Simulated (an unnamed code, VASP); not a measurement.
# One calculation of C, two programs

Contents of INCAR:

```
SYSTEM = C
  ALGO = Normal
  EDIFF = 1E-6
  ENCUT = 520
  GGA = PS
  ISIF = 2
  ISMEAR = 0
  IVDW = 12
  LASPH = .TRUE.
  LCHARG = .FALSE.
  LREAL = .FALSE.
  LWAVE = .FALSE.
  NBANDS = 11
  NELM = 100
  PREC = Accurate
  SIGMA = 0.03
```

KPOINTS

```
k-points
0
G
  18 18 18
  0 0 0
```

The input POSCAR:

```
C
1.0
    0.0000000000      2.0793477763      3.6674305082
    1.2013065843      0.0000000000      3.6674305082
    1.2013065843      2.0793477763      0.0000000000
C
2
Direct
    0.1667066167      0.8332933833      0.1667066167
    0.8332933833      0.1667066167      0.8332933833
```

Input for the unnamed code:

```yaml
crystal:
  lattice:
    - [0.0, 2.0793477763, 3.6674305082]
    - [1.2013065843, 0.0, 3.6674305082]
    - [1.2013065843, 2.0793477763, 0.0]
  atoms:
    - { symbol: C, position: [0.1667066167, 0.8332933833, 0.1667066167] }
    - { symbol: C, position: [0.8332933833, 0.1667066167, 0.8332933833] }
basis:
  ecutwfc: 520.0
kpoints:
  mp_grid: { grid: [18, 18, 18] }
hamiltonian:
  xc: pbesol
  pseudopotentials: { kind: paw, paw: { folder: soft_1 } }
  dispersion: d3bj
scf:
  occupations: { method: gaussian, width: 0.03 }
output:
  forces: true
  stress: true
  eigenvalues: true
```

Change from the starting cell: volume 9.161 Å^3 an atom, stretch along c over the lengths across it, relative to the relaxed cell 1.1290.

Alike in both runs: task single point; functional PBEsol; dispersion D3(BJ); k mesh 18 × 18 × 18; occupations gaussian, width 0.03 eV; no spin polarisation.

```csv
,VASP,unnamed code
version,VASP 6.6.1,unnamed code
potentials or method,"VASP PAW PBE potentials, release 64 (C)","scalar-relativistic, plane waves, PAW"
plane-wave cutoff (eV),520,520
valence electrons in the cell,8,8
```

|  | VASP | unnamed code | unnamed code less VASP |
| --- | --- | --- | --- |
| gap on the k mesh at the Fermi level (eV) | 0.04 | 0.04 | 0.000 |
| least direct gap on the mesh (eV) | 0.08 | 0.08 | 0.000 |
| pressure (GPa) | 20.8 | 20.1 | -0.72 |
| traceless stress, the component that is largest in VASP (GPa) | -22.85 | -22.05 | +0.799 |
| rms of the force components (eV/Å) | 0.003 | 0.003 | +0.0001 |

VASP's potentials were made for PBE, not for PBEsol, and the unnamed code warns of the same on its side. Atom by atom the forces differ by 0.000 eV/Å (rms over components).

Run times:

- unnamed code: 20 s of wall time on 1 thread of an Arm Neoverse N1, started by `dft run input.yaml --threads 1 --pin off --max-ram 2048MiB --backend cpu --events-out ev --progress --plain --runs-dir out`.

Each time is that of a single run on a host shared with other jobs, which can slow it. A time includes anything else that the run computed. The unnamed code was a development build.
